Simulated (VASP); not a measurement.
# HfSiO4 (I4_1/amd) in VASP: settings compared

Aim: see how the results for HfSiO4 move with the level of theory and the settings. Levels: revPBE+D3(BJ), PBE. Tasks: single point, relaxation of cell and atoms.

All numbers are computed with VASP 6.6.1; they aren't measurements. Logs are shortened: lines on timing, memory, paths and dates and some standing lists are left out, and cuts for length are marked.

## 1. The cell of the first run

It takes space group I4_1/amd (No. 141, tetragonal). Conventional cell: a = 6.606 Å, b = 6.606 Å, c = 6.005 Å, α = 90.00°, β = 90.00°, γ = 90.00°. Hf (site symmetry -4m2) has 8 O at 2.12 to 2.28 Å within 2.8 Å. Si (site symmetry -4m2) has 4 O at 1.63 Å within 2.2 Å. O (site symmetry m) has 1 Si at 1.63 Å and 2 Hf at 2.12 to 2.28 Å within 2.3 Å.

## 2. Single point, revPBE+D3(BJ)

Input file INCAR:

```
SYSTEM = HfSiO4
  PREC = Accurate
  ENCUT = 520
  EDIFF = 1E-6
  ISMEAR = -1
  SIGMA = 0.05
  LREAL = .FALSE.
  LASPH = .TRUE.
  NELM = 80
  ALGO = Normal
  ISIF = 2
  LWAVE = .FALSE.
  LCHARG = .FALSE.
  GGA = RE
  IVDW = 12
  NBANDS = 50
```

Input file KPOINTS:

```
Automatic mesh
0
G
  5 5 5
  0 0 0
```

Input file POSCAR:

```
HfSiO4
1.0
   -3.3030740633      3.3030740633      3.0024274765
    3.3030740633     -3.3030740633      3.0024274765
    3.3030740633      3.3030740633     -3.0024274765
Hf Si O
2 2 8
Direct
    0.0000000000      0.0000000000      0.0000000000
    0.7500000000      0.2500000000      0.5000000000
    0.5000000000      0.5000000000      0.0000000000
    0.2500000000      0.7500000000      0.5000000000
    0.6803038383      0.4951516455      0.8148478072
    0.2451516455      0.9303038383      0.3148478072
    0.6803038383      0.8654560311      0.1851521928
    0.6154560311      0.9303038383      0.6851521928
    0.0696961617      0.3845439689      0.3148478072
    0.5048483545      0.3196961617      0.1851521928
    0.0696961617      0.7548483545      0.6851521928
    0.1345439689      0.3196961617      0.8148478072
```

Potentials or basis: VASP PAW PBE potentials, release 64 (Hf_pv, Si, O).

Started as:

```
cat potpaw_PBE.64/Hf_pv/POTCAR potpaw_PBE.64/Si/POTCAR potpaw_PBE.64/O/POTCAR > POTCAR
mpirun -np 1 vasp_std > vasp.out
```

OUTCAR:

```text
SYSTEM = HfSiO4
   PREC = Accurate
   ENCUT = 520
   EDIFF = 1E-6
   ISMEAR = -1
   LREAL = .FALSE.
   LASPH = .TRUE.
   NELM = 80
   ISIF = 2
   GGA = RE
   IVDW = 12
 IVDW          = 12

 ion  position               nearest neighbor table
   1  0.000  0.000  0.000-   8 2.12   9 2.12   6 2.12  11 2.12   7 2.28  12 2.28  10 2.28   5 2.28
                             3 3.00   3 3.00   2 3.63   2 3.63   2 3.63   2 3.63
   2  0.750  0.250  0.500-   7 2.12  12 2.12  10 2.12   5 2.12   8 2.28   9 2.28  11 2.28   6 2.28
                             4 3.00   4 3.00   1 3.63   1 3.63   1 3.63   1 3.63
   3  0.500  0.500  0.000-   5 1.63  10 1.63   7 1.63  12 1.63   1 3.00   1 3.00
   4  0.250  0.750  0.500-   6 1.63  11 1.63   9 1.63   8 1.63   2 3.00   2 3.00
   5  0.680  0.495  0.815-   3 1.63   2 2.12   1 2.28
   6  0.245  0.930  0.315-   4 1.63   1 2.12   2 2.28
   7  0.680  0.865  0.185-   3 1.63   2 2.12   1 2.28
   8  0.615  0.930  0.685-   4 1.63   1 2.12   2 2.28
   9  0.070  0.385  0.315-   4 1.63   1 2.12   2 2.28
  10  0.505  0.320  0.185-   3 1.63   2 2.12   1 2.28
  11  0.070  0.755  0.685-   4 1.63   1 2.12   2 2.28
  12  0.135  0.320  0.815-   3 1.63   2 2.12   1 2.28

  LATTYP: Found a body centered tetragonal cell.
 ALAT       =     6.6061481266
 C/A-ratio  =     0.9089797622

  Lattice vectors:

 A1 = (  -3.3030740633,   3.3030740633,   3.0024274765)
 A2 = (   3.3030740633,  -3.3030740633,   3.0024274765)
 A3 = (   3.3030740633,   3.3030740633,  -3.0024274765)

Analysis of symmetry for initial positions (statically):
=====================================================================
 Subroutine PRICEL returns:
 Original cell was already a primitive cell.

 Routine SETGRP: Setting up the symmetry group for a
 body centered tetragonal supercell.

 Subroutine GETGRP returns: Found 16 space group operations
 (whereof  8 operations were pure point group operations)
 out of a pool of 16 trial point group operations.

The static configuration has the point symmetry D_2d.
 The point group associated with its full space group is D_4h.

Analysis of symmetry for dynamics (positions and initial velocities):
=====================================================================
 Subroutine PRICEL returns:
 Original cell was already a primitive cell.

 Routine SETGRP: Setting up the symmetry group for a
 body centered tetragonal supercell.

 Subroutine GETGRP returns: Found 16 space group operations
 (whereof  8 operations were pure point group operations)
 out of a pool of 16 trial point group operations.

The dynamic configuration has the point symmetry D_2d.
 The point group associated with its full space group is D_4h.

 Subroutine INISYM returns: Found 16 space group operations
 (whereof  8 operations are pure point group operations),
 and found     1 'primitive' translations

----------------------------------------------------------------------------------------

                                     Primitive cell

  volume of cell :     131.0295

  direct lattice vectors                    reciprocal lattice vectors
    -3.303074063  3.303074063  3.002427476     0.000000000  0.151374141  0.166531916
     3.303074063 -3.303074063  3.002427476     0.151374141  0.000000000  0.166531916
     3.303074063  3.303074063 -3.002427476     0.151374141  0.151374141  0.000000000

  length of vectors
     5.552942219  5.552942219  5.552942219     0.225048905  0.225048905  0.214075364

  position of ions in fractional coordinates (direct lattice)
     0.000000000  0.000000000  0.000000000
     0.750000000  0.250000000  0.500000000
     0.500000000  0.500000000  0.000000000
     0.250000000  0.750000000  0.500000000
     0.680303838  0.495151646  0.814847807
     0.245151646  0.930303838  0.314847807
     0.680303838  0.865456031  0.185152193
     0.615456031  0.930303838  0.685152193
     0.069696162  0.384543969  0.314847807
     0.504848354  0.319696162  0.185152193
     0.069696162  0.754848354  0.685152193
     0.134543969  0.319696162  0.814847807

  ion indices of the primitive-cell ions
   primitive index   ion index
                 1           1
                 2           2
                 3           3
                 4           4
                 5           5
                 6           6
                 7           7
                 8           8
                 9           9
                10          10
                11          11
                12          12

----------------------------------------------------------------------------------------

 KPOINTS: Automatic mesh

Automatic generation of k-mesh.
 Grid dimensions read from file:
 generate k-points for:    5    5    5

 Generating k-lattice:

  Cartesian coordinates                     Fractional coordinates (reciprocal lattice)
     0.000000000  0.030274828  0.033306383     0.200000000  0.000000000  0.000000000
[... 66 lines left out ...]
   LEPSILON=     F    determine dielectric tensor
   LRPA    =     F    only Hartree local field effects (RPA)
 non-spin polarized calculation
  energy-cutoff  :      520.00
  volume of cell :      131.03
 maximum number of plane-waves:      3555
 NGX is ok and might be reduce to    42
   NGX = 21   NGY = 21   NGZ = 21

 number of electron      76.0000010 magnetization

 Free energy of the ion-electron system (eV)
  ---------------------------------------------------
  ext. energy  EPLUGINS =         0.00000000
  ---------------------------------------------------
  free energy    TOTEN  =      -104.49260122 eV

  energy without entropy =     -104.49260122  energy(sigma->0) =     -104.49260122

 E-fermi :   4.3834     XC(G=0): -10.8333

 val. band max:        3.2812028262   @ k =   0.0000   0.0000   0.0000
 cond. band min:       8.6646031454   @ k =   0.2000   0.2000   0.2000
 fundamental gap:      5.3834003193
 Fermi energy:         4.3833526216

 k-point     1 :       0.0000    0.0000    0.0000
  band No.  band energies     occupation
      1     -26.1756      2.00000
      2     -26.1756      2.00000
      3     -26.1075      2.00000
      4     -26.0965      2.00000
      5     -26.0120      2.00000
      6     -26.0120      2.00000
[... 42 lines left out ...]
     49      12.4384      0.00000
     50      13.0296      0.00000

 k-point     2 :       0.2000    0.0000   -0.0000
  band No.  band energies     occupation
      1     -26.1776      2.00000
      2     -26.1737      2.00000
      3     -26.1094      2.00000
      4     -26.0945      2.00000
      5     -26.0172      2.00000
      6     -26.0103      2.00000
[... 42 lines left out ...]
     49      12.2984      0.00000
     50      12.9445      0.00000

 k-point     3 :       0.4000    0.0000   -0.0000
  band No.  band energies     occupation
      1     -26.1807      2.00000
      2     -26.1636      2.00000
      3     -26.1370      2.00000
      4     -26.0648      2.00000
      5     -26.0343      2.00000
      6     -26.0075      2.00000
[... 42 lines left out ...]
     49      12.3089      0.00000
     50      13.0442      0.00000

 k-point     4 :       0.2000    0.2000   -0.0000
  band No.  band energies     occupation
      1     -26.1856      2.00000
      2     -26.1664      2.00000
      3     -26.1156      2.00000
      4     -26.0895      2.00000
      5     -26.0233      2.00000
      6     -26.0069      2.00000
[... 681 lines left out ...]
 k-point    17 :      -0.4000    0.4000    0.4000
  band No.  band energies     occupation
      1     -26.1866      2.00000
      2     -26.1822      2.00000
      3     -26.1127      2.00000
      4     -26.0917      2.00000
      5     -26.0092      2.00000
      6     -26.0025      2.00000
[... 42 lines left out ...]
     49      12.7500      0.00000
     50      13.0226      0.00000

 k-point    18 :      -0.4000   -0.4000    0.4000
  band No.  band energies     occupation
      1     -26.1866      2.00000
      2     -26.1866      2.00000
      3     -26.1069      2.00000
      4     -26.1009      2.00000
      5     -26.0025      2.00000
      6     -26.0025      2.00000
[... 42 lines left out ...]
     49      12.8748      0.00000
     50      12.8880      0.00000

------------------------ aborting loop because EDIFF is reached ----------------------------------------

 Edisp (eV)   -4.76199

 E8    (eV) :    -3.1592

  FORCE on cell =-STRESS in cart. coord.  units (eV):
  Direction    XX          YY          ZZ          XY          YZ          ZX
  --------------------------------------------------------------------------------------
  -------------------------------------------------------------------------------------
  Total      -1.61158    -1.61158    -1.41738     0.00000     0.00000     0.00000
  in kB     -19.70581   -19.70581   -17.33116     0.00000     0.00000     0.00000
  external pressure =      -18.91 kB  Pullay stress =        0.00 kB

 VOLUME and BASIS-vectors are now :
 -----------------------------------------------------------------------------
  energy-cutoff  :      520.00
  volume of cell :      131.03
      direct lattice vectors                 reciprocal lattice vectors
    -3.303074063  3.303074063  3.002427476     0.000000000  0.151374141  0.166531916
     3.303074063 -3.303074063  3.002427476     0.151374141  0.000000000  0.166531916
     3.303074063  3.303074063 -3.002427476     0.151374141  0.151374141  0.000000000

 POSITION                                       TOTAL-FORCE (eV/Angst)
 -----------------------------------------------------------------------------------
      0.00000      0.00000      0.00000        -0.000000      0.000000     -0.000000
      0.00000      3.30307      1.50121        -0.000000      0.000000     -0.000000
      0.00000      0.00000      3.00243        -0.000000      0.000000     -0.000000
      3.30307      0.00000      1.50121        -0.000000      0.000000     -0.000000
      2.07993      3.30307      1.08270        -0.109529      0.000000      0.112783
      3.30307     -1.22314      2.58391        -0.000000     -0.109529      0.112783
      1.22314     -0.00000      4.08513         0.109529      0.000000      0.112783
      3.30307      1.22314      2.58391        -0.000000      0.109529      0.112783
      2.07993      0.00000      0.41852        -0.109529      0.000000     -0.112783
      0.00000      1.22314      1.91973        -0.000000      0.109529     -0.112783
      4.52622      0.00000      0.41852         0.109529      0.000000     -0.112783
      3.30307      2.07993     -1.08270        -0.000000     -0.109529     -0.112783
 -----------------------------------------------------------------------------------
    total drift:                               -0.000000     -0.000000      0.000000

  FREE ENERGIE OF THE ION-ELECTRON SYSTEM (eV)
  ---------------------------------------------------
  free  energy   TOTEN  =      -109.2545896444 eV

  energy  without entropy=     -109.2545896443  energy(sigma->0) =     -109.25458964
```

Wall time 2.8 min (1 thread of Intel Xeon Platinum 8488C (Sapphire Rapids), shared host); peak memory 0.3 GiB.

Results:

| Item | Value |
| --- | --- |
| Free energy | -109.2546 eV |
| Pressure | -1.9 GPa |
| Largest force | 0.157 eV/Å |
| Band gap on the k mesh | 5.38 eV (least direct gap 5.75 eV) |
| Dispersion energy per atom | -0.397 eV |

Forces in eV/Å, atoms in the order of the input:
```
Hf   0.000  0.000  0.000
Hf   0.000  0.000  0.000
Si   0.000  0.000  0.000
Si   0.000  0.000  0.000
O   -0.110  0.000  0.113
O    0.000 -0.110  0.113
O    0.110  0.000  0.113
O    0.000  0.110  0.113
O   -0.110  0.000 -0.113
O    0.000  0.110 -0.113
O    0.110  0.000 -0.113
O    0.000 -0.110 -0.113
```

Stress tensor (GPa, compression positive):
```
-1.97  0.00  0.00
 0.00 -1.97  0.00
 0.00  0.00 -1.73
```

Caveat: the PAW data sets were made with another functional, which shifts forces and pressure a little; spin-orbit coupling is left out, which moves the levels of the heavy elements. A k mesh can miss the band edges.

## 3. Relaxation of cell and atoms, revPBE+D3(BJ)

This run uses another cell than the first one, of 10.73 Å³/atom.

Input file INCAR:

```
SYSTEM = HfSiO4
PREC = Accurate ; ENCUT = 600
EDIFF = 1E-6 ; ISMEAR = -1
SIGMA = 0.05 ; LREAL = .False.
LASPH = .True. ; NELM = 100
ALGO = Normal ; ISIF = 3
LWAVE = .False. ; LCHARG = .False.
GGA = RE ; IVDW = 12
IBRION = 2 ; NSW = 60
EDIFFG = -0.01
```

Input file KPOINTS:

```
regular mesh
0
Gamma
  5 5 5
  0 0 0
```

Input file POSCAR:

```
HfSiO4
1.0
   -3.2862500000      3.2862500000      2.9816000000
    3.2862500000     -3.2862500000      2.9816000000
    3.2862500000      3.2862500000     -2.9816000000
Hf Si O
2 2 8
Direct
    0.0000000000      0.0000000000      0.0000000000
    0.7500000000      0.2500000000      0.5000000000
    0.5000000000      0.5000000000      0.0000000000
    0.2500000000      0.7500000000      0.5000000000
    0.6802000000      0.4957000000      0.8155000000
    0.2457000000      0.9302000000      0.3155000000
    0.6802000000      0.8647000000      0.1845000000
    0.6147000000      0.9302000000      0.6845000000
    0.0698000000      0.3853000000      0.3155000000
    0.5043000000      0.3198000000      0.1845000000
    0.0698000000      0.7543000000      0.6845000000
    0.1353000000      0.3198000000      0.8155000000
```

Potentials or basis: VASP PAW PBE potentials, release 64 (Hf_pv, Si, O).

Started as:

```
cat potpaw_PBE.64/Hf_pv/POTCAR potpaw_PBE.64/Si/POTCAR potpaw_PBE.64/O/POTCAR > POTCAR
mpirun -np 1 vasp_std > vasp.out
```

It took 10 min on 1 thread of Intel Xeon Platinum 8488C (Sapphire Rapids), shared host; peak memory 0.42 GiB.

It converged, with:

```yaml
Free_energy: -109.2906 eV
Relaxed_volume: 10.80 Å³/atom
Relaxed_cell: a = 5.533 Å, b = 5.533 Å, c = 5.533 Å, α = 107.04°, β = 107.04°, γ = 114.44°
Space_group_after_relaxing_to_0.1_Å: I4_1/amd (No. 141)
Energy_gained_by_relaxing: 2.0 meV/atom
Ionic_steps: 8
Pressure_after_relaxing: 0.0 GPa
Largest_force_after_relaxing: 0.009 eV/Å
Band_gap_on_the_k_mesh: 5.46 eV (least direct gap 5.84 eV)
Dispersion_energy_per_atom: -0.401 eV
```

Forces in eV/Å, atoms in the order of the input:
```
Hf   0.000  0.000  0.000
Hf   0.000  0.000  0.000
Si   0.000  0.000  0.000
Si   0.000  0.000  0.000
O   -0.001  0.000 -0.009
O    0.000 -0.001 -0.009
O    0.001  0.000 -0.009
O    0.000  0.001 -0.009
O   -0.001  0.000  0.009
O    0.000  0.001  0.009
O    0.001  0.000  0.009
O    0.000 -0.001  0.009
```

Step by step:
| step | energy change (eV) | largest force (eV/Å) | pressure (GPa) | volume (Å³) |
| --- | --- | --- | --- | --- |
| 1 | 0.0000 | 0.5166 | 2.36 | 128.80 |
| 2 | 0.0784 | 0.9944 | -4.89 | 131.77 |
| 3 | -0.0237 | 0.0091 | -0.14 | 129.74 |
| 4 | -0.0237 | 0.0133 | -0.09 | 129.72 |
| 5 | -0.0240 | 0.0102 | 0.07 | 129.60 |
| 6 | -0.0241 | 0.0109 | 0.11 | 129.58 |
| 7 | -0.0241 | 0.0081 | -0.12 | 129.68 |
| 8 | -0.0241 | 0.0088 | -0.03 | 129.64 |

Final structure:
```yaml
crystal:
  lattice:
    - [-3.28933, 3.28933, 2.99546]
    - [3.28933, -3.28933, 2.99546]
    - [3.28933, 3.28933, -2.99546]
  atoms:
    - { symbol: Hf, position: [0.00000, 0.00000, 0.00000] }
    - { symbol: Hf, position: [0.75000, 0.25000, 0.50000] }
    - { symbol: Si, position: [0.50000, 0.50000, 0.00000] }
    - { symbol: Si, position: [0.25000, 0.75000, 0.50000] }
    - { symbol: O, position: [0.68087, 0.49527, 0.81440] }
    - { symbol: O, position: [0.24527, 0.93087, 0.31440] }
    - { symbol: O, position: [0.68087, 0.86647, 0.18560] }
    - { symbol: O, position: [0.61647, 0.93087, 0.68560] }
    - { symbol: O, position: [0.06913, 0.38353, 0.31440] }
    - { symbol: O, position: [0.50473, 0.31913, 0.18560] }
    - { symbol: O, position: [0.06913, 0.75473, 0.68560] }
    - { symbol: O, position: [0.13353, 0.31913, 0.81440] }
```

Levels at points of the mesh, in eV from the valence-band top:
| k point | band 34 | band 35 | band 36 | band 37 | band 38 | band 39 | band 40 | band 41 | band 42 | band 43 |
| --- | --- | --- | --- | --- | --- | --- | --- | --- | --- | --- |
| (0.00, 0.00, 0.00) | -0.67 | -0.58 | -0.58 | -0.55 | 0.00 | 5.85 | 6.14 | 6.24 | 6.24 | 6.24 |

Caveat: the PAW data sets were made with another functional, which shifts forces and pressure a little; spin-orbit coupling is left out, which moves the levels of the heavy elements.

## 4. Single point, PBE

This run uses another cell than the first one, of 10.73 Å³/atom.

Input file INCAR:

```
ALGO = Normal
EDIFF = 1E-6
ENCUT = 600
GGA = PE
GGA_COMPAT = F
ISIF = 2
ISMEAR = 0
LASPH = T
LCHARG = F
LREAL = F
LWAVE = F
NBANDS = 50
NELM = 120
PREC = Accurate
SIGMA = 0.015
```

Input file KPOINTS:

```
k-points
0
Gamma
  6 6 6
```

POSCAR is that of step 3.

Started as:

```
cat potpaw_PBE.64/Hf_pv/POTCAR potpaw_PBE.64/Si/POTCAR potpaw_PBE.64/O/POTCAR > POTCAR
mpirun -np 1 vasp_std > vasp.out
```

Wall time 7.1 min (1 thread of Oxide Virtual Turin-like, shared host); peak memory 0.4 GiB.

The run converged. Its results:

```yaml
Free_energy: -108.6250 eV
Pressure: 5.5 GPa
Largest_force: 0.527 eV/Å
Band_gap_on_the_k_mesh: 5.41 eV (least direct gap 5.77 eV)
```

Forces in eV/Å, atoms in the order of the input:
```
Hf   0.000  0.000  0.000
Hf   0.000  0.000  0.000
Si   0.000  0.000  0.000
Si   0.000  0.000  0.000
O   -0.407  0.000  0.334
O    0.000 -0.407  0.334
O    0.407  0.000  0.334
O    0.000  0.407  0.334
O   -0.407  0.000 -0.334
O    0.000  0.407 -0.334
O    0.407  0.000 -0.334
O    0.000 -0.407 -0.334
```

Stress tensor (GPa, compression positive):
```
5.14 0.00 0.00
0.00 5.14 0.00
0.00 0.00 6.28
```

Levels at points of the mesh, in eV from the valence-band top:
| k point | band 36 | band 37 | band 38 | band 39 | band 40 | band 41 |
| --- | --- | --- | --- | --- | --- | --- |
| (0.00, 0.00, 0.00) | -0.59 | -0.56 | 0.00 | 5.79 | 6.06 | 6.24 |
| (0.50, 0.00, 0.00) | -0.84 | -0.26 | -0.20 | 5.67 | 5.82 | 6.58 |
| (0.50, 0.50, 0.00) | -0.93 | -0.61 | -0.61 | 5.42 | 5.42 | 6.53 |
| (0.50, 0.50, 0.50) | -1.11 | -0.88 | -0.88 | 6.26 | 6.26 | 6.64 |

Caveat: the cell stands under pressure; spin-orbit coupling is left out, which moves the levels of the heavy elements.

## 5. The runs side by side

| task | level | cell | k mesh | cutoff (eV) | smearing | gap on the mesh (eV) | pressure (GPa) | largest force (eV/Å) |
| --- | --- | --- | --- | --- | --- | --- | --- | --- |
| single point | revPBE+D3(BJ) | a = 5.553 Å, angles 107.0, 107.0, 114.5°, 12 atoms, atomic positions A | 5 × 5 × 5 | 520 | fermi-dirac 0.05 eV | 5.38 | -1.9 | 0.16 |
| relaxation of cell and atoms | revPBE+D3(BJ) | relaxed from a = 5.522 Å, angles 107.0, 107.0, 114.6°, 12 atoms, atomic positions B | 5 × 5 × 5 | 600 | fermi-dirac 0.05 eV | 5.46 | 0.0 | 0.01 |
| single point | PBE | a = 5.522 Å, angles 107.0, 107.0, 114.6°, 12 atoms, atomic positions B | 6 × 6 × 6 | 600 | gaussian 0.015 eV | 5.41 | 5.5 | 0.53 |

Alike in all rows: potentials or basis VASP PAW PBE potentials, release 64 (Hf_pv, Si, O); no spin polarisation.

Caveats: spin-orbit coupling is left out, which moves the levels of the heavy elements; the PAW data sets were made with another functional, which shifts forces and pressure a little (at least some runs); the cell stands under pressure (at least some runs).

Total energies depend on the potentials used, so only differences within one code and one set of settings carry meaning.
